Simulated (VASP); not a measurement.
A run of VASP 6.6.1:

Contents of INCAR:

```
SYSTEM = Si62P
ALGO     = Normal         ! electronic algorithm
EDIFF    = 1E-6           ! SCF threshold, eV
ENCUT    = 520            ! plane-wave cutoff, eV
GGA      = PE             ! functional
ISIF     = 2              ! what is computed and relaxed
ISMEAR   = 0              ! smearing method
ISPIN    = 2              ! spin polarisation
LASPH    = .TRUE.         ! aspherical terms in the spheres
LCHARG   = .TRUE.         ! write CHGCAR
LELF     = .TRUE.         ! ELF
LORBIT   = 11             ! projections on sites
LREAL    = Auto         
LUSENCCL = .FALSE.      
LVHAR    = .TRUE.       
LWAVE    = .FALSE.        ! write WAVECAR
MAGMOM   = 0 0 0 0 0 0 0 0 0 0 0 0 0 0 0 0 0 0 0 0 0 0 0 0 0 0 0 0 0 0 0 0 0 0 0 0 0 0 0 0 0 0 0 0 0 0 0 0 0 0 0 0 0 0 0 0 0 0 0 0 0 0 0.06 ! initial moments
NBANDS   = 168            ! bands
NELECT   = 251.0        
NELM     = 150            ! most SCF steps
PREC     = Accurate       ! precision mode
SIGMA    = 0.02           ! smearing width, eV
```

KPOINTS

```
k-points
0
G
  1 1 1
  0 0 0
```

File POSCAR:

```
Si62P
1.0
   10.8600000000      0.0000000000      0.0000000000
    0.0000000000     10.8600000000      0.0000000000
    0.0000000000      0.0000000000     10.8600000000
Si P
62 1
Direct
    0.4995078269      0.0009411602      0.0011575506
    0.6264174033      0.1270485267      0.1237596685
    0.7523479742      0.2539644567     -0.0002438306
    0.8763939227      0.3825432781      0.1237231123
    0.7492329650      0.0021327808      0.2509721915
    0.8763649171      0.1272653775      0.3736704420
   -0.0000771639      0.0003611418      0.0000743094
    0.1239473297      0.1289290055      0.1206268877
    0.2500227440      0.2500263352     -0.0071451197
    0.3711451197      0.3763717311      0.1205143646
    0.4998767035      0.5002992634      0.0000548803
    0.6231348066      0.6261346225      0.1259638122
    0.7484153775      0.7518566298      0.0032836096
    0.8740559853      0.8771890424      0.1259917127
    0.2504903315      0.0013769797      0.2478065378
    0.3760607735      0.1243637201      0.3728554328
    0.4989731123      0.2500395028      0.2478537753
    0.6248595764      0.3753488029      0.3753239411
    0.7486798343      0.5035429098      0.2515241252
    0.8740720994      0.6263139042      0.3769732044
    0.5003901473      0.0000427256      0.4997144567
    0.6273404236      0.1243015654      0.6240524862
    0.7523611418      0.2501647330      0.5012685083
    0.8797731123      0.3763824125      0.6290428177
    0.7524635359      0.0015322284      0.7497374770
    0.8797301105      0.1293084715      0.8760832413
    0.1177560773      0.6239985267      0.1238375691
    0.2462794659      0.7480325046     -0.0001375691
    0.3733690608      0.8739777164      0.1235935543
    0.0004020258      0.2540508287      0.2477010129
    0.1252881215      0.3750976059      0.3750336096
    0.2463647330      0.5000089319      0.2477971455
    0.3732651934      0.6240844383      0.3736401473
    0.4982861878      0.7511518416      0.2508043278
    0.6250456722      0.8752787293      0.3750152855
   -0.0011699816      0.0010212707      0.5005646409
    0.1287307551      0.1247361878      0.6245665746
    0.2510017495      0.2492593002      0.4976542357
    0.3756432781      0.3716036832      0.6243197053
    0.4994955801      0.5015868324      0.5005094843
    0.6264106814      0.6239104052      0.6268399632
    0.7491397790      0.7511875691      0.5018937385
    0.8764069061      0.8740142726      0.6267000921
    0.2510760589     -0.0021938306      0.7489794659
    0.3756029466      0.1247678637      0.8712083794
    0.5024969613      0.2493325046      0.7489347145
    0.6250995396      0.3750531308      0.8748250460
    0.7523837017      0.4999826888      0.7537669429
    0.8762674954      0.6242057090      0.8822135359
   -0.0031788214      0.7518594843      0.2515802947
    0.1250624309      0.8757708103      0.3752794659
   -0.0000800184      0.5003565378      0.5000736648
    0.1239083794      0.6208955801      0.6286263352
    0.2503012891      0.7482273481      0.5010406077
    0.3760991713      0.8730872928      0.6239795580
    0.0080863720      0.2507586556      0.7505161142
    0.2502390424      0.4933101289      0.7496739411
    0.3711649171      0.6208608656      0.8762172192
    0.4989672192      0.7480348987      0.7497256906
    0.6247922652      0.8756821363      0.8748987109
    0.0003578269      0.7480709945      0.7535910681
    0.1252566298      0.8752443831      0.8748209024
    0.0011799263      0.4992977901     -0.0012457643
```

Potentials or basis: VASP PAW PBE potentials, release 64 (Si, P).

Command:

```console
$ cat potpaw_PBE.64/Si/POTCAR potpaw_PBE.64/P/POTCAR > POTCAR
$ mpirun -np 1 vasp_gam > vasp.out
```

Hardware: 1 × NVIDIA H100 80GB with 1 thread of AMD EPYC 7R13 Processor (Zen 3), on a shared host.

Question: Estimate the wall time of this run.

Answer: Wall time 2.5 min on 1 × NVIDIA H100 80GB with 1 thread of AMD EPYC 7R13 Processor (Zen 3), with other jobs on the host, peak memory 2 GiB. Counts: scf iterations 17, k points 1.
